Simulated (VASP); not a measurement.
# Al16Ga3N3 (an interface model) in VASP: further runs

The runs below take Al16Ga3N3 (an interface model) through single point, with PBE+D3(BJ).

All numbers are computed with VASP 6.6.1; they aren't measurements. Logs are shortened: lines on timing, memory, paths and dates and some standing lists are left out, and cuts for length are marked.

## 1. The cell of the first run

The cell holds layers of an interface, 22 atoms: a = 5.554 Å, b = 5.554 Å, c = 23.797 Å, α = 90.00°, β = 90.00°, γ = 120.00°.

## 2. Single point, PBE+D3(BJ)

The input, INCAR:

```
SYSTEM = Al16Ga3N3
  ALGO = Normal
  DIPOL = 0.5 0.5 0.513
  EDIFF = 1E-6
  ENCUT = 520
  GGA = PE
  GGA_COMPAT = .False.
  IDIPOL = 3
  ISIF = 2
  ISMEAR = 1
  IVDW = 12
  LASPH = .True.
  LCHARG = .False.
  LDIPOL = .True.
  LREAL = .False.
  LWAVE = .False.
  NBANDS = 68
  NELM = 120
  NELMDL = -8
  PREC = Accurate
  SIGMA = 0.1
```

The input, KPOINTS:

```
k-points
0
Gamma
  6 6 1
  0 0 0
```

The input, POSCAR:

```
Al16Ga3N3
1.0
    0.0000000000      5.5538255886      0.0000000000
   -4.8097540479     -2.7769127943      0.0000000000
    0.0000000000      0.0000000000     23.7965841153
Al Ga N
16 3 3
Direct
    0.0000000000      0.0000000000      0.2941598662
    0.0000000000      0.5000000000      0.2941598662
    0.5000000000      1.0000000000      0.2941598662
    0.5000000000      0.5000000000      0.2941598662
    0.3341239782      0.1669804711      0.3916575628
    0.3330195289      0.6671435071      0.3916575628
    0.8328564929      0.1658760218      0.3916575628
    0.8333333333      0.6666666667      0.3933850984
    0.6629933184      0.3265312547      0.4886191012
    0.6635379363      0.8370066816      0.4886191012
    0.1666666667      0.3333333333      0.4876637527
    0.1734687453      0.8364620637      0.4886191012
   -0.0017349405      0.4986551490      0.5830442645
    0.0013448510     -0.0003900894      0.5830442645
    0.5003900894      0.5017349405      0.5830442645
    0.5000000000      0.0000000000      0.6064875925
    0.5002068320      0.6552252732      0.7034188769
    0.1550184412      0.9997931680      0.7034188769
    0.8447747268      0.3449815588      0.7034188769
    0.1666666667      0.3333333333      0.7205692997
    0.8333333333      0.6666666667      0.7209358619
    0.5000000000      1.0000000000      0.6897458523
```

Potentials or basis: VASP PAW PBE potentials, release 64 (Al, Ga_d, N).

On the command line:

```console
cat potpaw_PBE.64/Al/POTCAR potpaw_PBE.64/Ga_d/POTCAR potpaw_PBE.64/N/POTCAR > POTCAR
mpirun -np 1 vasp_std > vasp.out
```

OUTCAR:

```text
SYSTEM = Al16Ga3N3
   EDIFF = 1E-6
   ENCUT = 520
   GGA = PE
   ISIF = 2
   ISMEAR = 1
   IVDW = 12
   LASPH = .True.
   LREAL = .False.
   NELM = 120
   NELMDL = -8
   PREC = Accurate
 IVDW          = 12

 ion  position               nearest neighbor table
   1  0.000  0.000  0.294-   2 2.78   4 2.78   2 2.78   4 2.78   3 2.78   3 2.78   7 2.82   5 2.82
                             8 2.85
   2  0.000  0.500  0.294-   1 2.78   3 2.78   1 2.78   3 2.78   4 2.78   4 2.78   6 2.82   7 2.82
                             8 2.85
   3  0.500  0.000  0.294-   2 2.78   4 2.78   4 2.78   2 2.78   1 2.78   1 2.78   6 2.82   5 2.82
                             7 2.82
   4  0.500  0.500  0.294-   1 2.78   3 2.78   3 2.78   1 2.78   2 2.78   2 2.78   5 2.82   6 2.82
                             8 2.85
   5  0.334  0.167  0.392-   6 2.77   7 2.77   8 2.77   8 2.78   6 2.78   7 2.78  11 2.79   9 2.80
                            12 2.80   3 2.82   4 2.82   1 2.82
   6  0.333  0.667  0.392-   5 2.77   7 2.77   8 2.77   8 2.78   7 2.78   5 2.78  11 2.79  12 2.80
                            10 2.80   3 2.82   2 2.82   4 2.82
   7  0.833  0.166  0.392-   6 2.77   5 2.77   8 2.77   8 2.78   6 2.78   5 2.78  11 2.79  10 2.80
                             9 2.80   3 2.82   1 2.82   2 2.82
   8  0.833  0.667  0.393-   7 2.77   5 2.77   6 2.77   6 2.78   5 2.78   7 2.78  10 2.80   9 2.80
                            12 2.80   1 2.85   4 2.85   2 2.85
   9  0.663  0.327  0.489-  12 2.72  10 2.72  13 2.77  15 2.77  11 2.78  11 2.78   8 2.80   5 2.80
                             7 2.80  10 2.83  12 2.83  16 3.21
  10  0.664  0.837  0.489-   9 2.72  12 2.72  15 2.77  14 2.77  11 2.78  11 2.78   8 2.80   7 2.80
                             6 2.80   9 2.83  12 2.83  16 3.21
  11  0.167  0.333  0.488-   9 2.78  10 2.78  12 2.78  12 2.78  10 2.78   9 2.78  14 2.78  15 2.78
                            13 2.78   5 2.79   6 2.79   7 2.79
  12  0.173  0.836  0.489-   9 2.72  10 2.72  14 2.77  13 2.77  11 2.78  11 2.78   8 2.80   6 2.80
                             5 2.80   9 2.83  10 2.83  16 3.21
  13  0.998  0.499  0.583-   9 2.77  12 2.77  14 2.77  15 2.77  11 2.78  14 2.78  15 2.78  16 2.82
                            16 2.84  19 2.99
  14  0.001  1.000  0.583-  12 2.77  10 2.77  13 2.77  15 2.77  11 2.78  15 2.78  13 2.78  16 2.82
                            16 2.84  18 2.99
  15  0.500  0.502  0.583-  10 2.77   9 2.77  14 2.77  13 2.77  11 2.78  14 2.78  13 2.78  16 2.82
                            16 2.84  17 2.99
  16  0.500  0.000  0.606-  22 1.98  15 2.82  13 2.82  14 2.82  14 2.84  13 2.84  15 2.84  19 3.00
                            17 3.00  18 3.00   9 3.21  12 3.21  10 3.21
  17  0.500  0.655  0.703-  20 1.87  21 1.87  22 1.94  15 2.99  16 3.00
  18  0.155  1.000  0.703-  20 1.87  21 1.87  22 1.94  14 2.99  16 3.00
  19  0.845  0.345  0.703-  20 1.87  21 1.87  22 1.94  13 2.99  16 3.00
  20  0.167  0.333  0.721-  18 1.87  17 1.87  19 1.87
  21  0.833  0.667  0.721-  17 1.87  18 1.87  19 1.87
  22  0.500  0.000  0.690-  19 1.94  17 1.94  18 1.94  16 1.98

  LATTYP: Found a hexagonal cell.
 ALAT       =     5.5538255886
 C/A-ratio  =     4.2847193769

  Lattice vectors:

 A1 = (   0.0000000000,   5.5538255886,   0.0000000000)
 A2 = (  -4.8097540479,  -2.7769127943,   0.0000000000)
 A3 = (   0.0000000000,   0.0000000000,  23.7965841153)

Analysis of symmetry for initial positions (statically):
=====================================================================
 Subroutine PRICEL returns:
 Original cell was already a primitive cell.

 Routine SETGRP: Setting up the symmetry group for a
 hexagonal supercell.

 Subroutine GETGRP returns: Found  3 space group operations
 (whereof  1 operations were pure point group operations)
 out of a pool of 24 trial point group operations.

The static configuration has the point symmetry C_1 .
 The point group associated with its full space group is C_3 .

Analysis of symmetry for dynamics (positions and initial velocities):
=====================================================================
 Subroutine PRICEL returns:
 Original cell was already a primitive cell.

 Routine SETGRP: Setting up the symmetry group for a
 hexagonal supercell.

 Subroutine GETGRP returns: Found  3 space group operations
 (whereof  1 operations were pure point group operations)
 out of a pool of 24 trial point group operations.

The dynamic configuration has the point symmetry C_1 .
 The point group associated with its full space group is C_3 .

 Subroutine INISYM returns: Found  3 space group operations
 (whereof  1 operations are pure point group operations),
 and found     1 'primitive' translations

----------------------------------------------------------------------------------------

                                     Primitive cell

  volume of cell :     635.6671

  direct lattice vectors                    reciprocal lattice vectors
     0.000000000  5.553825589  0.000000000    -0.103955420  0.180056068  0.000000000
    -4.809754048 -2.776912794  0.000000000    -0.207910839  0.000000000  0.000000000
     0.000000000  0.000000000 23.796584115     0.000000000  0.000000000  0.042022838

  length of vectors
     5.553825589  5.553825589 23.796584115     0.207910839  0.207910839  0.042022838

  position of ions in fractional coordinates (direct lattice)
     0.000000000  0.000000000  0.294159866
     0.000000000  0.500000000  0.294159866
     0.500000000  0.000000000  0.294159866
     0.500000000  0.500000000  0.294159866
     0.334123978  0.166980471  0.391657563
     0.333019529  0.667143507  0.391657563
[... 14 lines left out ...]
     0.833333333  0.666666667  0.720935862
     0.500000000  0.000000000  0.689745852

  ion indices of the primitive-cell ions
   primitive index   ion index
                 1           1
                 2           2
                 3           3
                 4           4
                 5           5
                 6           6
[... 14 lines left out ...]
                21          21
                22          22

----------------------------------------------------------------------------------------

 KPOINTS: k-points

Automatic generation of k-mesh.
 Grid dimensions read from file:
 generate k-points for:    6    6    1

 Generating k-lattice:

  Cartesian coordinates                     Fractional coordinates (reciprocal lattice)
    -0.017325903  0.030009345  0.000000000     0.166666667  0.000000000  0.000000000
    -0.034651807  0.000000000  0.000000000     0.000000000  0.166666667  0.000000000
     0.000000000  0.000000000  0.042022838     0.000000000  0.000000000  1.000000000

  Length of vectors
     0.034651807  0.034651807  0.042022838

  Shift w.r.t. Gamma in fractional coordinates (k-lattice)
     0.000000000  0.000000000  0.000000000

 Subroutine IBZKPT returns following result:
 ===========================================

 Found      8 irreducible k-points:

 Following reciprocal coordinates:
            Coordinates               Weight
  0.000000  0.000000  0.000000      1.000000
  0.166667  0.000000  0.000000      6.000000
  0.333333 -0.000000  0.000000      6.000000
  0.500000 -0.000000  0.000000      3.000000
  0.166667  0.166667  0.000000      6.000000
  0.333333  0.166667  0.000000      6.000000
 -0.333333  0.500000  0.000000      6.000000
  0.333333  0.333333  0.000000      2.000000
   k-points           NKPTS =      8   k-points in BZ     NKDIM =      8   number of bands    NBANDS=     68
   number of dos      NEDOS =    301   number of ions     NIONS =     22
   total plane-waves  NPLWV = 317520
   dimension x,y,z NGX =    42 NGY =   42 NGZ =  180
   dimension x,y,z NGXF=    84 NGYF=   84 NGZF=  360
   ions per type =              16   3   3
   NGX,Y,Z   is equivalent  to a cutoff of  12.57, 12.57, 12.58 a.u.
   NGXF,Y,Z  is equivalent  to a cutoff of  25.14, 25.14, 25.15 a.u.
 SYSTEM =  Al16Ga3N3
   PREC   = accura    normal or accurate (medium, high low for compatibility)
   ISTART =      0    job   : 0-new  1-cont  2-samecut
   ICHARG =      2    charge: 1-file 2-atom 10-const
   ISPIN  =      1    spin polarized calculation?
   LNONCOLLINEAR =      F non collinear calculations
   LSORBIT =      F    spin-orbit coupling
   LASPH  =      T    aspherical Exc in radial PAW
   ENCUT  =  520.0 eV  38.22 Ry    6.18 a.u.  10.33 10.33 44.25*2*pi/ulx,y,z
   NELM   =    120;   NELMIN=  2; NELMDL= -8     # of ELM steps
   EDIFF  = 0.1E-05   stopping-criterion for ELM
   LREAL  =      F    real-space projection
   EDIFFG = 0.1E-04   stopping-criterion for IOM
   NSW    =      0    number of steps for IOM
   IBRION =     -1    ionic relax: 0-MD 1-quasi-New 2-CG
   NFREE  =      0    steps in history (QN), initial steepest desc. (CG)
   ISIF   =      2    stress and relaxation
   ISYM   =      2    0-nonsym 1-usesym 2-fastsym
   POTIM  = 0.5000    time-step for ionic-motion
   TEBEG  =    0.0;   TEEND  =   0.0 temperature during run
   PSTRESS=    0.0 pullay stress
   NELECT =     102.0000    total number of electrons
   NUPDOWN=      -1.0000    fix difference up-down
   EMIN   =  10.00;   EMAX   =-10.00  energy-range for DOS
   EFERMI =   0.00;   METHOD = LEGACY
   ISMEAR =     1;   SIGMA  =   0.10  broadening in eV -4-tet -1-fermi 0-gaus
   EFERMI_NEDOS =   21; number of points for ismear=-14 and -15
   IALGO  =     38    algorithm
   IMIX   =      4    mixing-type and parameters
     AMIX     =   0.40;   BMIX     =  1.00
     AMIX_MAG =   1.60;   BMIX_MAG =  1.00
  volume/ion in A,a.u.               =      28.89       194.99
  Fermi-wavevector in a.u.,A,eV,Ry     =   0.889607  1.681114 10.767665  0.791401
  Thomas-Fermi vector in A             =   2.011190
   LORBIT       =      0    0 simple, 1 ext, 2 COOP (PROOUT), +10 PAW based schemes
   GGA     = PE    functional components
   LHFCALC =     F    Hartree Fock is set to
   AEXX    =    0.0000 exact exchange contribution
   IVDW    =    12    specifies the selected vdW correction
   LEPSILON=     F    determine dielectric tensor
   LRPA    =     F    only Hartree local field effects (RPA)
 non-spin polarized calculation
 Methfessel and Paxton  Order N= 1 SIGMA  =   0.10
  energy-cutoff  :      520.00
  volume of cell :      635.67
 maximum number of plane-waves:     17172
 NGX is ok and might be reduce to    42
   NGX = 21   NGY = 21   NGZ = 89

 dipolmoment           0.000000      0.000000     -0.987333 electrons x Angstroem

 number of electron     102.0000005 magnetization

 dipolmoment           0.000000      0.000000      0.041862 electrons x Angstroem

 Free energy of the ion-electron system (eV)
  ---------------------------------------------------
  ext. energy  EPLUGINS =         0.00000000
  ---------------------------------------------------
  free energy    TOTEN  =       -91.88111766 eV

  energy without entropy =      -91.87756194  energy(sigma->0) =      -91.87993242

 E-fermi :   2.0562     XC(G=0):  -6.1206

 val. band max:        2.0485053483   @ k =   0.1667   0.0000   0.0000
 cond. band min:       2.0701155271   @ k =   0.1667   0.1667   0.0000
 fundamental gap:      0.0216101788
 Fermi energy:         2.0561591761

 k-point     1 :       0.0000    0.0000    0.0000
  band No.  band energies     occupation
      1     -14.9646      2.00000
      2     -14.3335      2.00000
      3     -14.2316      2.00000
      4     -13.0798      2.00000
      5     -13.0798      2.00000
      6     -13.0486      2.00000
[... 517 lines left out ...]
     62       5.2215      0.00000
     63       5.2542      0.00000
 [bands above 63 left out]

------------------------ aborting loop because EDIFF is reached ----------------------------------------

 vacuum level on the upper side and lower side of the slab       (xc-potential included)         0.031        -0.256

 Edisp (eV)   -5.71997

 E8    (eV) :    -2.5846

  FORCE on cell =-STRESS in cart. coord.  units (eV):
  Direction    XX          YY          ZZ          XY          YZ          ZX
  --------------------------------------------------------------------------------------
  -------------------------------------------------------------------------------------
  Total       1.58132     1.58132     0.04339     0.00000    -0.00000     0.00000
  in kB       3.98567     3.98567     0.10935     0.00000    -0.00000     0.00000
  external pressure =        2.69 kB  Pullay stress =        0.00 kB

 VOLUME and BASIS-vectors are now :
 -----------------------------------------------------------------------------
  energy-cutoff  :      520.00
  volume of cell :      635.67
      direct lattice vectors                 reciprocal lattice vectors
     0.000000000  5.553825589  0.000000000    -0.103955420  0.180056068  0.000000000
    -4.809754048 -2.776912794  0.000000000    -0.207910839  0.000000000  0.000000000
     0.000000000  0.000000000 23.796584115     0.000000000  0.000000000  0.042022838

 POSITION                                       TOTAL-FORCE (eV/Angst)
 -----------------------------------------------------------------------------------
      0.00000      0.00000      7.00000         0.019899     -0.002531      0.024222
     -2.40488     -1.38846      7.00000        -0.012141     -0.015968      0.024222
      0.00000      2.77691      7.00000         0.000000     -0.000000     -0.094388
     -2.40488      1.38846      7.00000        -0.007758      0.018498      0.024222
     -0.80313      1.39198      9.32011        -0.000677     -0.001316      0.003681
     -3.20880     -0.00307      9.32011         0.001478      0.000072      0.003681
[... 14 lines left out ...]
     -3.20650      2.77691     17.15581         0.000000     -0.000000      0.000093
      0.00000      2.77691     16.41360         0.000000     -0.000000     -0.001069
 -----------------------------------------------------------------------------------
    total drift:                               -0.000012      0.000007      0.003188

  FREE ENERGIE OF THE ION-ELECTRON SYSTEM (eV)
  ---------------------------------------------------
  free  energy   TOTEN  =       -97.6010882007 eV

  energy  without entropy=      -97.5975324801  energy(sigma->0) =      -97.59990296

 vacuum level on the upper side and lower side of the slab         6.242         5.935
```

Run time: 30 min. Hardware: 1 thread of Oxide Virtual Turin-like, shared host; peak memory 0.75 GiB.

Results:

| Property | Result |
| --- | --- |
| Free energy | -97.6011 eV |
| Largest force | 0.094 eV/Å |
| Band gap on the k mesh | zero (bands 51 and 52 overlap by 1.04 eV) |
| Dispersion energy per atom | -0.260 eV |

Forces on the atoms (eV/Å):
```
Al   0.020 -0.003  0.024
Al  -0.012 -0.016  0.024
Al   0.000  0.000 -0.094
Al  -0.008  0.018  0.024
Al  -0.001 -0.001  0.004
Al   0.001  0.000  0.004
Al  -0.001  0.001  0.004
Al   0.000  0.000  0.004
Al   0.008  0.001 -0.005
Al  -0.003 -0.007 -0.005
Al   0.000  0.000  0.008
Al  -0.005  0.006 -0.005
Al   0.005 -0.006  0.007
Al   0.002  0.007  0.007
Al  -0.007 -0.001  0.007
Al   0.000  0.000 -0.042
Ga   0.027  0.009  0.013
Ga  -0.006 -0.028  0.013
Ga  -0.022  0.019  0.013
N    0.000  0.000 -0.005
N    0.000  0.000  0.000
N    0.000  0.000 -0.001
```

Levels at points of the mesh, in eV from the Fermi level:
```
           k point  band 47  band 48  band 49  band 50  band 51  band 52  band 53  band 54
(0.00, 0.00, 0.00)    -1.95    -1.95    -1.88    -1.53    -0.62    -0.41    -0.41     0.02
(0.50, 0.00, 0.00)    -0.54    -0.35    -0.23     0.40     0.49     0.60     0.65     0.79
```

## 3. Single point, PBE+D3(BJ)

The input, INCAR:

```
PREC     = Accurate       # precision mode
ENCUT    = 520            # plane-wave cutoff, eV
EDIFF    = 1E-6           # SCF threshold, eV
ISMEAR   = 1              # smearing method
SIGMA    = 0.1            # smearing width, eV
LREAL    = False          # projectors in reciprocal space
LASPH    = True           # aspherical terms in the spheres
NELM     = 120            # most SCF steps
ALGO     = Normal         # electronic algorithm
ISIF     = 2              # what is computed and relaxed
LWAVE    = False          # write WAVECAR
LCHARG   = False          # write CHGCAR
LDIPOL   = True         
IDIPOL   = 3            
DIPOL    = 0.5 0.5 0.516
GGA      = PE             # functional
IVDW     = 12             # dispersion correction
NBANDS   = 68             # bands
GGA_COMPAT= False        
NELMDL   = -8
```

The input, KPOINTS:

```
Automatic mesh
0
Gamma
  9 9 1
```

The input, POSCAR:

```
Al16Ga3N3
1.0
    0.0000000000      5.5538255886      0.0000000000
   -4.8097540479     -2.7769127943      0.0000000000
    0.0000000000      0.0000000000     23.7965841153
Al Ga N
16 3 3
Direct
    0.0000000000      0.0000000000      0.2941598662
    0.0000000000      0.5000000000      0.2941598662
    0.5000000000      1.0000000000      0.2941598662
    0.5000000000      0.5000000000      0.2941598662
    0.3335704076      0.1674695237      0.3930881773
    0.3325304763      0.6661008839      0.3930881773
    0.8338991161      0.1664295924      0.3930881773
    0.8333333333      0.6666666667      0.3946747012
    0.6639753011      0.3286110245      0.4907714986
    0.6646357233      0.8360246989      0.4907714986
    0.1666666667      0.3333333333      0.4902790900
    0.1713889755      0.8353642767      0.4907714986
   -0.0027830555      0.4974162309      0.5867826041
    0.0025837691     -0.0001992864      0.5867826041
    0.5001992864      0.5027830555      0.5867826041
    0.5000000000      0.0000000000      0.6111569744
    0.4998553500      0.6548391871      0.7080665008
    0.1549838372      1.0001446500      0.7080665008
    0.8451608129      0.3450161628      0.7080665008
    0.1666666667      0.3333333333      0.7255017328
    0.8333333333      0.6666666667      0.7253988924
    0.5000000000      1.0000000000      0.6944021807
```

Potentials or basis: VASP PAW PBE potentials, release 64 (Al, Ga_d, N).

On the command line:

```console
cat potpaw_PBE.64/Al/POTCAR potpaw_PBE.64/Ga_d/POTCAR potpaw_PBE.64/N/POTCAR > POTCAR
mpirun -np 1 vasp_std > vasp.out
```

Wall time 50 min (1 thread of Oxide Virtual Turin-like, shared host); peak memory 0.91 GiB.

The run converged. Its results:

```
Free energy                : -97.6307 eV
Largest force              : 0.107 eV/Å
Band gap on the k mesh     : zero (bands 51 and 52 overlap by 1.28 eV)
Dispersion energy per atom : -0.258 eV
```

Forces in eV/Å, atoms in the order of the input:
```
Al   0.041 -0.012  0.035
Al  -0.031 -0.029  0.035
Al   0.000  0.000 -0.107
Al  -0.010  0.042  0.035
Al   0.005  0.006  0.000
Al  -0.008  0.001  0.000
Al   0.003 -0.007  0.000
Al   0.000  0.000  0.008
Al   0.012  0.000 -0.002
Al  -0.006 -0.010 -0.002
Al   0.000  0.000  0.005
Al  -0.006  0.010 -0.002
Al  -0.002 -0.001  0.000
Al   0.002 -0.001  0.000
Al   0.000  0.002  0.000
Al   0.000  0.000 -0.007
Ga   0.019  0.011  0.014
Ga   0.000 -0.022  0.014
Ga  -0.019  0.011  0.014
N    0.000  0.000 -0.012
N    0.000  0.000 -0.023
N    0.000  0.000 -0.004
```

Levels at points of the mesh, in eV from the Fermi level:
```tsv
k point	band 48	band 49	band 50	band 51	band 52	band 53
(0.00, 0.00, 0.00)	-1.99	-1.89	-1.57	-0.73	-0.49	-0.49
```

The gap in the log of VASP goes by the Fermi energy; the results here count the filled bands.